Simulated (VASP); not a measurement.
# HfO2 (Fm-3m) in VASP: further runs

The runs below take HfO2 through single point, with LDA.

Program: VASP 6.6.1. These are calculated values, not measurements. Logs are shortened: lines on timing, memory, paths and dates and some standing lists are left out, and cuts for length are marked.

## Step 1: The cell of the first run

The structure is cubic, space group Fm-3m (No. 225). The conventional cell has a = 5.002 Å, b = 5.002 Å, c = 5.002 Å, α = 90.00°, β = 90.00°, γ = 90.00°. Within 2.9 Å of Hf (site symmetry m-3m) lie 8 O at 2.17 Å. Within 2.9 Å of O (site symmetry -43m) lie 4 Hf at 2.17 Å and 6 O at 2.50 Å.

## Step 2: Single point, LDA

File INCAR:

```
  PREC = Accurate
  ENCUT = 600
  EDIFF = 1E-6
  ISMEAR = 0
  SIGMA = 0.02
  LREAL = False
  LASPH = True
  NELM = 120
  ALGO = Normal
  ISIF = 2
  LWAVE = False
  LCHARG = False
  NBANDS = 18
  GGA_COMPAT = False
```

File KPOINTS:

```
Automatic mesh
0
Gamma
  8 8 8
```

File POSCAR:

```
HfO2
1.0
    0.0000000000      2.5008846564      2.5008846564
    2.5008846564      0.0000000000      2.5008846564
    2.5008846564      2.5008846564      0.0000000000
Hf O
1 2
Direct
    0.0000000000      0.0000000000      0.0000000000
    0.2500000000      0.2500000000      0.2500000000
    0.7500000000      0.7500000000      0.7500000000
```

Potentials or basis: VASP PAW LDA potentials, release 64 (Hf_pv, O).

Launch:

```console
cat potpaw_LDA.64/Hf_pv/POTCAR potpaw_LDA.64/O/POTCAR > POTCAR
mpirun -np 1 vasp_std > vasp.out
```

OUTCAR:

```text
PREC = Accurate
   ENCUT = 600
   EDIFF = 1E-6
   ISMEAR = 0
   LREAL = False
   LASPH = True
   NELM = 120
   ISIF = 2

 ion  position               nearest neighbor table
   1  0.000  0.000  0.000-   3 2.17   3 2.17   3 2.17   2 2.17   2 2.17   2 2.17   3 2.17   2 2.17

   2  0.250  0.250  0.250-   1 2.17   1 2.17   1 2.17   1 2.17
   3  0.750  0.750  0.750-   1 2.17   1 2.17   1 2.17   1 2.17

  LATTYP: Found a face centered cubic cell.
 ALAT       =     5.0017693128

  Lattice vectors:

 A1 = (   0.0000000000,   2.5008846564,   2.5008846564)
 A2 = (   2.5008846564,   0.0000000000,   2.5008846564)
 A3 = (   2.5008846564,   2.5008846564,   0.0000000000)

Analysis of symmetry for initial positions (statically):
=====================================================================
 Subroutine PRICEL returns:
 Original cell was already a primitive cell.

 Routine SETGRP: Setting up the symmetry group for a
 face centered cubic supercell.

 Subroutine GETGRP returns: Found 48 space group operations
 (whereof 48 operations were pure point group operations)
 out of a pool of 48 trial point group operations.

The static configuration has the point symmetry O_h .

Analysis of symmetry for dynamics (positions and initial velocities):
=====================================================================
 Subroutine PRICEL returns:
 Original cell was already a primitive cell.

 Routine SETGRP: Setting up the symmetry group for a
 face centered cubic supercell.

 Subroutine GETGRP returns: Found 48 space group operations
 (whereof 48 operations were pure point group operations)
 out of a pool of 48 trial point group operations.

The dynamic configuration has the point symmetry O_h .

 Subroutine INISYM returns: Found 48 space group operations
 (whereof 48 operations are pure point group operations),
 and found     1 'primitive' translations

----------------------------------------------------------------------------------------

                                     Primitive cell

  volume of cell :      31.2832

  direct lattice vectors                    reciprocal lattice vectors
     0.000000000  2.500884656  2.500884656    -0.199929253  0.199929253  0.199929253
     2.500884656  0.000000000  2.500884656     0.199929253 -0.199929253  0.199929253
     2.500884656  2.500884656  0.000000000     0.199929253  0.199929253 -0.199929253

  length of vectors
     3.536784999  3.536784999  3.536784999     0.346287623  0.346287623  0.346287623

  position of ions in fractional coordinates (direct lattice)
     0.000000000  0.000000000  0.000000000
     0.250000000  0.250000000  0.250000000
     0.750000000  0.750000000  0.750000000

  ion indices of the primitive-cell ions
   primitive index   ion index
                 1           1
                 2           2
                 3           3

----------------------------------------------------------------------------------------

 KPOINTS: Automatic mesh

Automatic generation of k-mesh.
 Grid dimensions read from file:
 generate k-points for:    8    8    8

 Generating k-lattice:

  Cartesian coordinates                     Fractional coordinates (reciprocal lattice)
    -0.024991157  0.024991157  0.024991157     0.125000000  0.000000000  0.000000000
     0.024991157 -0.024991157  0.024991157     0.000000000  0.125000000  0.000000000
     0.024991157  0.024991157 -0.024991157     0.000000000  0.000000000  0.125000000

  Length of vectors
     0.043285953  0.043285953  0.043285953

  Shift w.r.t. Gamma in fractional coordinates (k-lattice)
     0.000000000  0.000000000  0.000000000

 Subroutine IBZKPT returns following result:
 ===========================================

 Found     29 irreducible k-points:

 Following reciprocal coordinates:
            Coordinates               Weight
  0.000000  0.000000  0.000000      1.000000
  0.125000  0.000000  0.000000      8.000000
  0.250000  0.000000  0.000000      8.000000
  0.375000  0.000000  0.000000      8.000000
  0.500000  0.000000  0.000000      4.000000
  0.125000  0.125000  0.000000      6.000000
[... 16 lines left out ...]
  0.500000  0.250000  0.125000     48.000000
 -0.375000  0.250000  0.125000     24.000000
 [... further k-points ...]
   k-points           NKPTS =     29   k-points in BZ     NKDIM =     29   number of bands    NBANDS=     18
   number of dos      NEDOS =    301   number of ions     NIONS =      3
   total plane-waves  NPLWV =  21952
   dimension x,y,z NGX =    28 NGY =   28 NGZ =   28
   dimension x,y,z NGXF=    56 NGYF=   56 NGZF=   56
   ions per type =               1   2
   NGX,Y,Z   is equivalent  to a cutoff of  13.16, 13.16, 13.16 a.u.
   NGXF,Y,Z  is equivalent  to a cutoff of  26.32, 26.32, 26.32 a.u.
 SYSTEM =  unknown system
   PREC   = accura    normal or accurate (medium, high low for compatibility)
   ISTART =      0    job   : 0-new  1-cont  2-samecut
   ICHARG =      2    charge: 1-file 2-atom 10-const
   ISPIN  =      1    spin polarized calculation?
   LNONCOLLINEAR =      F non collinear calculations
   LSORBIT =      F    spin-orbit coupling
   LASPH  =      T    aspherical Exc in radial PAW
   ENCUT  =  600.0 eV  44.10 Ry    6.64 a.u.   7.06  7.06  7.06*2*pi/ulx,y,z
   NELM   =    120;   NELMIN=  2; NELMDL= -5     # of ELM steps
   EDIFF  = 0.1E-05   stopping-criterion for ELM
   LREAL  =      F    real-space projection
   EDIFFG = 0.1E-04   stopping-criterion for IOM
   NSW    =      0    number of steps for IOM
   IBRION =     -1    ionic relax: 0-MD 1-quasi-New 2-CG
   NFREE  =      0    steps in history (QN), initial steepest desc. (CG)
   ISIF   =      2    stress and relaxation
   ISYM   =      2    0-nonsym 1-usesym 2-fastsym
   POTIM  = 0.5000    time-step for ionic-motion
   TEBEG  =    0.0;   TEEND  =   0.0 temperature during run
   PSTRESS=    0.0 pullay stress
   NELECT =      22.0000    total number of electrons
   NUPDOWN=      -1.0000    fix difference up-down
   EMIN   =  10.00;   EMAX   =-10.00  energy-range for DOS
   EFERMI =   0.00;   METHOD = LEGACY
   ISMEAR =     0;   SIGMA  =   0.02  broadening in eV -4-tet -1-fermi 0-gaus
   EFERMI_NEDOS =   21; number of points for ismear=-14 and -15
   IALGO  =     38    algorithm
   IMIX   =      4    mixing-type and parameters
     AMIX     =   0.40;   BMIX     =  1.00
     AMIX_MAG =   1.60;   BMIX_MAG =  1.00
  volume/ion in A,a.u.               =      10.43        70.37
  Fermi-wavevector in a.u.,A,eV,Ry     =   1.455835  2.751129 28.836931  2.119455
  Thomas-Fermi vector in A             =   2.572823
   LORBIT       =      0    0 simple, 1 ext, 2 COOP (PROOUT), +10 PAW based schemes
   GGA     = CA    functional components
   LHFCALC =     F    Hartree Fock is set to
   AEXX    =    0.0000 exact exchange contribution
   IVDW    =     0    specifies the selected vdW correction
   LEPSILON=     F    determine dielectric tensor
   LRPA    =     F    only Hartree local field effects (RPA)
 non-spin polarized calculation
 Gauss-broadening in eV      SIGMA  =   0.02
  energy-cutoff  :      600.00
  volume of cell :       31.28
 maximum number of plane-waves:      1056
   NGX = 15   NGY = 15   NGZ = 15

 number of electron      22.0000000 magnetization

 Free energy of the ion-electron system (eV)
  ---------------------------------------------------
  ext. energy  EPLUGINS =         0.00000000
  ---------------------------------------------------
  free energy    TOTEN  =       -33.07377637 eV

  energy without entropy =      -33.07377637  energy(sigma->0) =      -33.07377637

 E-fermi :   4.5950     XC(G=0): -12.5262

 val. band max:        4.4136080863   @ k =   0.5000   0.5000   0.0000
 cond. band min:       8.1159597005   @ k =   0.5000   0.5000   0.0000
 fundamental gap:      3.7023516141
 Fermi energy:         4.5950288428

 k-point     1 :       0.0000    0.0000    0.0000
  band No.  band energies     occupation
      1     -24.8993      2.00000
      2     -24.8993      2.00000
      3     -24.8993      2.00000
      4     -14.3195      2.00000
      5     -10.9473      2.00000
      6      -1.2501      2.00000
[... 10 lines left out ...]
     17      15.2999      0.00000
     18      17.2680      0.00000

 k-point     2 :       0.1250    0.0000    0.0000
  band No.  band energies     occupation
      1     -24.9848      2.00000
      2     -24.9085      2.00000
      3     -24.9085      2.00000
      4     -14.0810      2.00000
      5     -11.1460      2.00000
      6      -1.0897      2.00000
[... 10 lines left out ...]
     17      15.0019      0.00000
     18      17.2501      0.00000

 k-point     3 :       0.2500    0.0000    0.0000
  band No.  band energies     occupation
      1     -25.1813      2.00000
      2     -24.9305      2.00000
      3     -24.9305      2.00000
      4     -13.5252      2.00000
      5     -11.5287      2.00000
      6      -0.6980      2.00000
[... 10 lines left out ...]
     17      14.4813      0.00000
     18      17.1677      0.00000

 k-point     4 :       0.3750    0.0000    0.0000
  band No.  band energies     occupation
      1     -25.3656      2.00000
      2     -24.9523      2.00000
      3     -24.9523      2.00000
      4     -13.0819      2.00000
      5     -11.6998      2.00000
      6      -0.3192      2.00000
[... 375 lines left out ...]
      4     -13.0362      2.00000
      5     -11.8229      2.00000
      6      -0.6758      2.00000
[... 10 lines left out ...]
     17      14.5587      0.00000
     18      17.2334      0.00000

 k-point    23 :       0.5000    0.2500    0.1250
  band No.  band energies     occupation
      1     -25.3303      2.00000
      2     -25.0895      2.00000
      3     -24.9838      2.00000
      4     -12.6221      2.00000
      5     -11.9576      2.00000
      6      -0.6888      2.00000
[... 10 lines left out ...]
     17      15.3470      0.00000
     18      17.2227      0.00000

 k-point    24 :      -0.3750    0.2500    0.1250
  band No.  band energies     occupation
      1     -25.3654      2.00000
      2     -25.1171      2.00000
      3     -24.9962      2.00000
      4     -12.5544      2.00000
      5     -11.8875      2.00000
      6      -0.6922      2.00000
[... 10 lines left out ...]
     17      15.4352      0.00000
     18      17.2191      0.00000

 [... further k-points ...]

------------------------ aborting loop because EDIFF is reached ----------------------------------------

  FORCE on cell =-STRESS in cart. coord.  units (eV):
  Direction    XX          YY          ZZ          XY          YZ          ZX
  --------------------------------------------------------------------------------------
  -------------------------------------------------------------------------------------
  Total       -0.7103046     -0.7103046     -0.7103046      0.0000000     -0.0000000      0.0000000
  in kB      -36.3784513    -36.3784513    -36.3784513      0.0000000     -0.0000000      0.0000000
  external PRESSURE =     -36.3784513 kB  Pullay stress =       0.0000000 kB

 VOLUME and BASIS-vectors are now :
 -----------------------------------------------------------------------------
  energy-cutoff  :      600.00
  volume of cell :       31.28
      direct lattice vectors                 reciprocal lattice vectors
     0.000000000  2.500884656  2.500884656    -0.199929253  0.199929253  0.199929253
     2.500884656  0.000000000  2.500884656     0.199929253 -0.199929253  0.199929253
     2.500884656  2.500884656  0.000000000     0.199929253  0.199929253 -0.199929253

 POSITION                                       TOTAL-FORCE (eV/Angst)
 -----------------------------------------------------------------------------------
      0.00000      0.00000      0.00000         0.000000      0.000000      0.000000
      1.25044      1.25044      1.25044        -0.000000     -0.000000     -0.000000
      3.75133      3.75133      3.75133         0.000000     -0.000000     -0.000000
 -----------------------------------------------------------------------------------
    total drift:                                0.000000      0.000000      0.000000

  FREE ENERGIE OF THE ION-ELECTRON SYSTEM (eV)
  ---------------------------------------------------
  free  energy   TOTEN  =       -33.0737763677 eV

  energy  without entropy=      -33.0737763677  energy(sigma->0) =      -33.07377637
```

Wall time 21 s (1 thread of Intel Xeon 8259CL, shared host); peak memory 0.15 GiB.

Results:

| Property | Result |
| --- | --- |
| Free energy | -33.0738 eV |
| Pressure | -3.6 GPa |
| Band gap on the k mesh | 3.70 eV |

Caveat: the cell stands under tension; spin-orbit coupling is left out, which moves the levels of the heavy elements. A k mesh can miss the band edges.

## Step 3: Single point, LDA

File INCAR:

```
SYSTEM = HfO2
ALGO = Normal ; EDIFF = 1E-6
ENCUT = 600 ; GGA_COMPAT = .False.
ISIF = 2 ; ISMEAR = 0
LASPH = .True. ; LCHARG = .True.
LELF = .True. ; LREAL = .False.
LVHAR = .True. ; LWAVE = .False.
NBANDS = 18 ; NELM = 120
PREC = Accurate ; SIGMA = 0.02
```

File KPOINTS:

```
k-points
0
Gamma
  8 8 8
  0 0 0
```

POSCAR is that of step 2.

Potentials or basis: VASP PAW LDA potentials, release 64 (Hf_pv, O).

Launch:

```console
cat potpaw_LDA.64/Hf_pv/POTCAR potpaw_LDA.64/O/POTCAR > POTCAR
mpirun -np 1 vasp_std > vasp.out
```

OUTCAR:

```text
SYSTEM = HfO2
   EDIFF = 1E-6
   ENCUT = 600
   ISIF = 2
   ISMEAR = 0
   LASPH = .True.
   LREAL = .False.
   NELM = 120
   PREC = Accurate

 ion  position               nearest neighbor table
   1  0.000  0.000  0.000-   3 2.17   3 2.17   3 2.17   2 2.17   2 2.17   2 2.17   3 2.17   2 2.17

   2  0.250  0.250  0.250-   1 2.17   1 2.17   1 2.17   1 2.17
   3  0.750  0.750  0.750-   1 2.17   1 2.17   1 2.17   1 2.17

  LATTYP: Found a face centered cubic cell.
 ALAT       =     5.0017693128

  Lattice vectors:

 A1 = (   0.0000000000,   2.5008846564,   2.5008846564)
 A2 = (   2.5008846564,   0.0000000000,   2.5008846564)
 A3 = (   2.5008846564,   2.5008846564,   0.0000000000)

Analysis of symmetry for initial positions (statically):
=====================================================================
 Subroutine PRICEL returns:
 Original cell was already a primitive cell.

 Routine SETGRP: Setting up the symmetry group for a
 face centered cubic supercell.

 Subroutine GETGRP returns: Found 48 space group operations
 (whereof 48 operations were pure point group operations)
 out of a pool of 48 trial point group operations.

The static configuration has the point symmetry O_h .
[... 164 lines left out ...]

 val. band max:        4.4136080863   @ k =   0.5000   0.5000   0.0000
 cond. band min:       8.1159597005   @ k =   0.5000   0.5000   0.0000
 fundamental gap:      3.7023516141
 Fermi energy:         4.5950288428

 k-point     1 :       0.0000    0.0000    0.0000
  band No.  band energies     occupation
      1     -24.8993      2.00000
      2     -24.8993      2.00000
      3     -24.8993      2.00000
      4     -14.3195      2.00000
      5     -10.9473      2.00000
      6      -1.2501      2.00000
[... 481 lines left out ...]
      5     -11.8875      2.00000
      6      -0.6922      2.00000
[... 10 lines left out ...]
     17      15.4352      0.00000
     18      17.2191      0.00000

 [... further k-points ...]

------------------------ aborting loop because EDIFF is reached ----------------------------------------

  FORCE on cell =-STRESS in cart. coord.  units (eV):
  Direction    XX          YY          ZZ          XY          YZ          ZX
  --------------------------------------------------------------------------------------
  -------------------------------------------------------------------------------------
  Total       -0.7103046     -0.7103046     -0.7103046      0.0000000     -0.0000000      0.0000000
  in kB      -36.3784513    -36.3784513    -36.3784513      0.0000000     -0.0000000      0.0000000
  external PRESSURE =     -36.3784513 kB  Pullay stress =       0.0000000 kB

 VOLUME and BASIS-vectors are now :
 -----------------------------------------------------------------------------
  energy-cutoff  :      600.00
  volume of cell :       31.28
      direct lattice vectors                 reciprocal lattice vectors
     0.000000000  2.500884656  2.500884656    -0.199929253  0.199929253  0.199929253
     2.500884656  0.000000000  2.500884656     0.199929253 -0.199929253  0.199929253
     2.500884656  2.500884656  0.000000000     0.199929253  0.199929253 -0.199929253

 POSITION                                       TOTAL-FORCE (eV/Angst)
 -----------------------------------------------------------------------------------
      0.00000      0.00000      0.00000         0.000000      0.000000      0.000000
      1.25044      1.25044      1.25044        -0.000000     -0.000000     -0.000000
      3.75133      3.75133      3.75133         0.000000     -0.000000     -0.000000
 -----------------------------------------------------------------------------------
    total drift:                                0.000000      0.000000      0.000000

  FREE ENERGIE OF THE ION-ELECTRON SYSTEM (eV)
  ---------------------------------------------------
  free  energy   TOTEN  =       -33.0737763677 eV

  energy  without entropy=      -33.0737763677  energy(sigma->0) =      -33.07377637
```

OSZICAR:

```text
N       E                     dE             d eps       ncg     rms          rms(c)
DAV:   1     0.979827571655E+02    0.97983E+02   -0.13908E+04  1044   0.136E+03
DAV:   2    -0.342672230052E+02   -0.13225E+03   -0.12747E+03  1232   0.307E+02
DAV:   3    -0.386435160576E+02   -0.43763E+01   -0.43580E+01  1294   0.492E+01
DAV:   4    -0.386683653502E+02   -0.24849E-01   -0.24839E-01  1208   0.396E+00
DAV:   5    -0.386685147861E+02   -0.14944E-03   -0.14943E-03  1240   0.301E-01    0.540E+01
DAV:   6    -0.332885025807E+02    0.53800E+01   -0.19368E+01  1074   0.321E+01    0.456E+01
DAV:   7    -0.331382775461E+02    0.15023E+00   -0.68392E-01  1212   0.683E+00    0.304E+01
DAV:   8    -0.330929263639E+02    0.45351E-01   -0.26267E-01  1162   0.445E+00    0.871E+00
DAV:   9    -0.330743077537E+02    0.18619E-01   -0.63501E-02  1154   0.201E+00    0.279E+00
DAV:  10    -0.330737741477E+02    0.53361E-03   -0.22158E-03  1164   0.354E-01    0.493E-01
DAV:  11    -0.330737766402E+02   -0.24925E-05   -0.13327E-04  1178   0.101E-01    0.644E-02
DAV:  12    -0.330737763677E+02    0.27259E-06   -0.28766E-06  1234   0.136E-02
   1 F= -.33073776E+02 E0= -.33073776E+02  d E =-.121601E-39
```

Wall time 30 s (1 thread of Intel Xeon 8259CL, shared host); peak memory 0.15 GiB.

What came out:

| Property | Result |
| --- | --- |
| Free energy | -33.0738 eV |
| Pressure | -3.6 GPa |
| Band gap on the k mesh | 3.70 eV |

Caveat: the cell stands under tension; spin-orbit coupling is left out, which moves the levels of the heavy elements. A k mesh can miss the band edges.
